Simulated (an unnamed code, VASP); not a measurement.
**GaAs: VASP beside the unnamed code**

POSCAR

```
GaAs
1.0
    0.0000000000      2.8330850947      2.8330850947
    2.8330850947      0.0000000000      2.8330850947
    2.8330850947      2.8330850947      0.0000000000
Ga As
1 1
Direct
    0.0000000000      0.0000000000      0.0000000000
    0.2500000000      0.2500000000      0.2500000000
```

The input INCAR.step1:

```
SYSTEM = GaAs
PREC = Accurate
ENCUT = 520
EDIFF = 1E-5
ISMEAR = 0
SIGMA = 0.01
LREAL = .FALSE.
LASPH = .TRUE.
NELM = 100
ALGO = Normal
ISIF = 2
LWAVE = .TRUE.
LCHARG = .FALSE.
NBANDS = 16
GGA = PE
```

INCAR.step2

```
SYSTEM = GaAs
PREC = Accurate
ENCUT = 520
EDIFF = 1E-7
ISMEAR = 0
SIGMA = 0.01
LREAL = .FALSE.
LASPH = .TRUE.
NELM = 100
ALGO = Normal
ISIF = 2
LWAVE = .FALSE.
LCHARG = .FALSE.
GGA = PE
LHFCALC = .TRUE.
AEXX = 0.35
HFSCREEN = 0.1
PRECFOCK = Normal
NBANDS = 16
ISTART = 1
```

The input KPOINTS:

```
regular mesh
0
G
  4 4 4
  0 0 0
```

Input for the unnamed code:

```yaml
crystal:
  lattice:
    - [0.0, 2.8330850947, 2.8330850947]
    - [2.8330850947, 0.0, 2.8330850947]
    - [2.8330850947, 2.8330850947, 0.0]
  atoms:
    - { symbol: Ga, position: [0.0, 0.0, 0.0] }
    - { symbol: As, position: [0.25, 0.25, 0.25] }
kpoints:
  mp_grid: { grid: [4, 4, 4] }
hamiltonian:
  xc: { exchange: pbe, correlation: pbe, exx: { coeff: 0.35, omega: 0.1 } }
scf:
  occupations: { method: fixed }
  n_extra_bands: 4
output:
  forces: true
  stress: true
  eigenvalues: true
```

Alike in both runs: task single point; functional PBE-based screened hybrid with a share of 0.35 of exact exchange and HFSCREEN = 0.1; k mesh 4 × 4 × 4; no spin polarisation.

```csv
,VASP,unnamed code
version,VASP 6.6.1,unnamed code
potentials or method,"VASP PAW PBE potentials, release 64 (Ga_d, As)",plane waves
plane-wave cutoff (eV),520,420
occupations,"gaussian, width 0.01 eV",fixed
valence electrons in the cell,18,28
```

```csv
,VASP,unnamed code,unnamed code less VASP
gap on the k mesh at the Fermi level (eV),2.30,2.26,-0.037
pressure (GPa),-0.6,-0.1,+0.47
```

VASP's potentials were made for PBE, not for PBE-based screened hybrid. VASP's potentials hold 18 valence electrons a cell and the unnamed code's 28, so a difference there can come from the potentials and not from the codes. The unnamed code's warnings: stress exchange threshold loose, stress scf threshold loose.

The k mesh is coarse, so the values compare programs but aren't converged.

How long it took:

|  | VASP | unnamed code |
| --- | --- | --- |
| wall time | not given | 11 s |
| run on | 1 core | 4 threads |
| processor | Intel Xeon Platinum 8375C (Ice Lake) | Arm Neoverse N1 |
| launch command | `mpirun -np 1 vasp_std > vasp.out` | `dft run input.yaml --threads 4 --pin off --max-ram 3686MiB --backend cpu --events-out ev --progress --plain --runs-dir out` |

Each time is that of a single run on a shared host, so it is rough. A run may also have computed things that aren't shown. The unnamed code was a development build. These times show the scale of the cost.
